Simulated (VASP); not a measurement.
Wanted: the native input for a VASP 6.6.1 run.

```yaml
Task: relaxation of cell and atoms
Functional: PBE
Potentials_or_basis: VASP PAW PBE potentials, release 64 (Li_sv, Nb_sv, P)
Cutoff: 600 eV
k_mesh: 12 × 12 × 6
Occupations: gaussian, width 0.1 eV
Spin: no spin polarisation
Dipole_correction: no
Further_INCAR_settings: ALGO = Normal; EDIFF = 1e-06; IBRION = 2; EDIFFG = -0.01; NSW = 100; ISIF = 3
```

The structure of LiNb3P lies in POSCAR:

```
LiNb3P
1.0
    3.3296297174      0.0000000000      0.0000000000
    0.0000000000      3.3296297174      0.0000000000
    0.0000000000      0.0000000000      7.7682878014
Li Nb P
1 3 1
Direct
    0.0000000000      0.0000000000      0.0000000000
    0.5000000000      0.5000000000      0.0000000000
    0.5000000000      0.5000000000      0.3280045197
    0.5000000000      0.5000000000      0.6719954803
    0.0000000000      0.0000000000      0.5000000000
```

The cell was generated, and may not be a known phase.

These files were run (other wordings do the same):

INCAR

```
SYSTEM = LiNb3P
ALGO = Normal
EDIFF = 1E-6
EDIFFG = -0.01
ENCUT = 600
GGA = PE
IBRION = 2
ISIF = 3
ISMEAR = 0
LASPH = .TRUE.
LCHARG = .FALSE.
LREAL = .FALSE.
LWAVE = .FALSE.
NELM = 80
NSW = 100
PREC = Accurate
SIGMA = 0.1
```

KPOINTS

```
k-points
0
G
  12 12 6
  0 0 0
```

Potentials or basis: VASP PAW PBE potentials, release 64 (Li_sv, Nb_sv, P).

Run with:

```sh
$ cat potpaw_PBE.64/Li_sv/POTCAR potpaw_PBE.64/Nb_sv/POTCAR potpaw_PBE.64/P/POTCAR > POTCAR
$ mpirun -np 1 vasp_std > vasp.out
```

It gave:

| Property | Result |
| --- | --- |
| Relaxed volume | 17.02 Å³/atom |
| Relaxed cell | a = 3.328 Å, b = 3.328 Å, c = 7.683 Å, α = 90.00°, β = 90.00°, γ = 90.00° |
| Space group after relaxing (to 0.1 Å) | P4/mmm (No. 123) |
| Energy gained by relaxing | 2.4 meV/atom |
| Ionic steps | 7 |
| Pressure after relaxing | 0.0 GPa |
| Band gap on the k mesh | zero (an odd number of electrons rules out a gap without spin polarisation) |

Caveat: the cutoff is under 1.25 times the usual one of these potentials, so pressure, stress and relaxed cells hold a basis-set (Pulay) error.

Run time: 11 min on 1 thread of Intel(R) Xeon(R) 6975P-C (Granite Rapids), on a shared host, peak memory 0.43 GiB.
